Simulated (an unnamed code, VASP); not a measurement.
One calculation of HC12, two programs

```xyz
26
Lattice="5.0509 0.0000 0.0000 0.0000 5.0509 0.0000 0.0000 0.0000 22.3755" Properties=species:S:1:pos:R:3 pbc="T T T"
C     0.0000    1.2627    4.0000
C     0.0000    3.7882    4.0000
C     2.5255    1.2627    4.0000
C     2.5255    3.7882    4.0000
C     0.0000    0.0000    4.8929
C     0.0000    2.5255    4.8929
C     2.5255    0.0000    4.8929
C     2.5255    2.5255    4.8929
C     1.2627    0.0000    5.7858
C     1.2627    2.5255    5.7858
C     3.7882    0.0000    5.7858
C     3.7882    2.5255    5.7858
C     1.2627    1.2627    6.6590
C     1.2627    3.7882    6.6590
C     3.7882    1.2627    6.6590
C     3.7882    3.7882    6.6590
C     0.0000    1.2627    7.5962
C     0.0000    3.7882    7.5962
C     2.5255    1.2627    7.5962
C     2.5255    3.7882    7.5962
C     0.0000    0.0000    8.3755
C     0.0000    2.5255    8.3755
C     2.5255    0.0000    8.3755
C     2.5255    2.5255    8.3755
H     4.5914    1.8941   11.3755
H     5.5104    1.8941   11.3755
```

Alike in both runs: task single point; functional PBE; k mesh 5 × 5 × 1; occupations gaussian, width 0.05 eV; no spin polarisation.

|  | VASP | unnamed code |
| --- | --- | --- |
| version | VASP 6.6.1 | unnamed code |
| potentials or method | VASP PAW PBE potentials, release 64 (C, H) | scalar-relativistic, plane waves, PAW |
| plane-wave cutoff (eV) | 520 | 420 |
| valence electrons in the cell | 98 | 98 |

```tsv
	VASP	unnamed code	unnamed code less VASP
gap on the k mesh at the Fermi level (eV)	none	none	-
rms of the force components (eV/Å)	0.961	0.965	+0.0036
```

Atom by atom the forces differ by 0.013 eV/Å (rms over components). A gap of «none» marks a metal or a gap that the smearing closes. With one functional, cell and mesh, what is left measures potentials, basis and numerics.

How long it took:

- unnamed code: 43 s of wall time on 2 threads of an Arm Neoverse N1, started by `dft run input.yaml --threads 2 --pin off --max-ram 6144MiB --backend cpu --events-out ev --progress --plain --runs-dir out`.

Each run was timed once on a host shared with other jobs, which can slow it. A run may also have computed things that aren't shown. The unnamed code was a development build.
